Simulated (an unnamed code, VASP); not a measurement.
**PbSe: VASP beside the unnamed code**

```
Pb Se
1.0
     0.00000    3.40447    3.06709
     3.40447    0.00000    3.06709
     3.40447    3.40447    0.00000
Pb Se
1 1
Direct
  0.00000 0.00000 0.00000
  0.50000 0.50000 0.50000
```

Change from the starting cell: engineering shear strain xy +0.0000, equal normal strain along x and y +0.1100.

Alike in both runs: task single point; functional PBE; dispersion D3(BJ); k mesh 10 × 10 × 10; occupations gaussian, width 0.03 eV; no spin polarisation.

|  | VASP | unnamed code |
| --- | --- | --- |
| version | VASP 6.6.1 | unnamed code |
| potentials or method | VASP PAW PBE potentials, release 64 (Pb_d, Se) | scalar-relativistic, plane waves, PAW |
| plane-wave cutoff (eV) | 520 | 420 |
| valence electrons in the cell | 20 | 30 |

|  | VASP | unnamed code | unnamed code less VASP |
| --- | --- | --- | --- |
| gap on the k mesh at the Fermi level (eV) | 0.59 | 0.59 | -0.002 |
| least direct gap on the mesh (eV) | 0.59 | 0.59 | -0.002 |
| pressure (GPa) | -5.7 | -5.7 | +0.02 |
| traceless stress, the component that is largest in VASP (GPa) | 3.73 | 3.72 | -0.013 |

VASP's potentials hold 20 valence electrons a cell and the unnamed code's 30, so a difference there can come from the potentials and not from the codes.

Neither program's run includes spin-orbit coupling.

Run times:

- unnamed code: 3.9 s of wall time on 1 thread of an Intel Xeon Platinum 8559C (Emerald Rapids), started by `dft run input.yaml --threads 1 --pin off --max-ram 2048MiB --backend cpu --events-out ev --progress --plain --runs-dir out`.

Each run was timed once on a shared host, so it is rough. A run may also have computed things that aren't shown. The unnamed code was a development build.
